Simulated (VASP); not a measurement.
Input of a VASP 6.6.1 run:

The input INCAR:

```
ALGO = Normal ; EDIFF = 1E-6
ENCUT = 500 ; GGA = PS
GGA_COMPAT = False ; ISIF = 2
ISMEAR = -1 ; LASPH = True
LCHARG = False ; LREAL = False
LWAVE = False ; NBANDS = 11
NELM = 120 ; PREC = Accurate
SIGMA = 0.1
```

The input KPOINTS:

```
k-points
0
Gamma
  6 6 4
```

Contents of POSCAR:

```
Ba
1.0
    4.7700000000      0.0000000000      0.0000000000
   -2.3850000000      4.1309410000      0.0000000000
    0.0000000000      0.0000000000      8.1000000000
Ba
1
Direct
    0.0000000000      0.0000000000      0.0000000000
```

Potentials or basis: VASP PAW PBE potentials, release 64 (Ba_sv).

Command:

```console
$ cat potpaw_PBE.64/Ba_sv/POTCAR > POTCAR
$ mpirun -np 1 vasp_std > vasp.out
```

Problem. What does it give for the pressure?

Solution. -0.7 GPa.

Problem. Predict the band gap on the k mesh.

Solution. Zero (bands 5 and 6 overlap by 0.49 eV).

Stress tensor (GPa, compression positive):
```
-0.90  0.00  0.00
 0.00 -0.90  0.00
 0.00  0.00 -0.24
```

Caveat: the PAW data sets were made with another functional, which shifts forces and pressure a little; spin-orbit coupling is left out, which moves the levels of the heavy elements.

The PBEsol single point behind this took 39 s on one MPI rank of Intel Xeon 8259CL. The host was shared with other jobs.
